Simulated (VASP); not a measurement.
Write the native input for VASP 6.6.1 that does the following.

| Item | Value |
| --- | --- |
| Task | single point |
| Functional | PBE |
| Potentials or basis | VASP PAW PBE potentials, release 64 (Tm_3, I), 4f in core |
| Cutoff | 500 eV |
| k mesh | 4 × 4 × 4 |
| Occupations | gaussian, width 0.2 eV |
| Spin | no spin polarisation |
| Dipole correction | no |
| Further INCAR settings | ALGO = Normal; EDIFF = 1e-06; NBANDS = 26 |

The structure of TmI4 lies in POSCAR:

```
TmI4
1.0
    1.9819821985      1.1442979558     14.8282337870
   -1.9819821985      1.1442979558     14.8282337870
    0.0000000000     -2.2885959117     14.8282337870
Tm I
1 4
Direct
    0.0000000000      0.0000000000      0.0000000000
    0.6229474699      0.6229474699      0.6229474699
    0.2171564353      0.2171564353      0.2171564353
    0.7828435647      0.7828435647      0.7828435647
    0.3770525301      0.3770525301      0.3770525301
```

The cell was generated, and may not be a known phase.

The input as run:

INCAR

```
SYSTEM = TmI4
PREC = Accurate ; ENCUT = 500
EDIFF = 1E-6 ; ISMEAR = 0
SIGMA = 0.2 ; LREAL = .FALSE.
LASPH = .TRUE. ; NELM = 200
ALGO = Normal ; ISIF = 2
LWAVE = .FALSE. ; LCHARG = .FALSE.
GGA = PE ; NBANDS = 26
GGA_COMPAT = .FALSE. ; LMAXMIX = 6
```

KPOINTS

```
regular mesh
0
G
  4 4 4
  0 0 0
```

Potentials or basis: VASP PAW PBE potentials, release 64 (Tm_3, I), 4f in core.

Command:

```console
$ cat potpaw_PBE.64/Tm_3/POTCAR potpaw_PBE.64/I/POTCAR > POTCAR
$ mpirun -np 1 vasp_std > vasp.out
```

It gave:

* Pressure: 0.1 GPa
* Largest force: 0.052 eV/Å
* Band gap on the k mesh: zero (an odd number of electrons rules out a gap without spin polarisation)

Caveat: the k points lie up to 0.46 Å⁻¹ apart, too coarse for converged energies and pressures of a metal; spin-orbit coupling is left out, which moves the levels of the heavy elements; the 4f electrons are frozen in the core, so they carry no moment and show no levels; an odd number of electrons without spin polarisation forces a metal; a magnetic or distorted state may lie lower; the run has no spin polarisation.

Run time: 27 min on 1 thread of Intel(R) Xeon(R) 6975P-C (Granite Rapids), with other jobs on the host, peak memory 2.1 GiB.
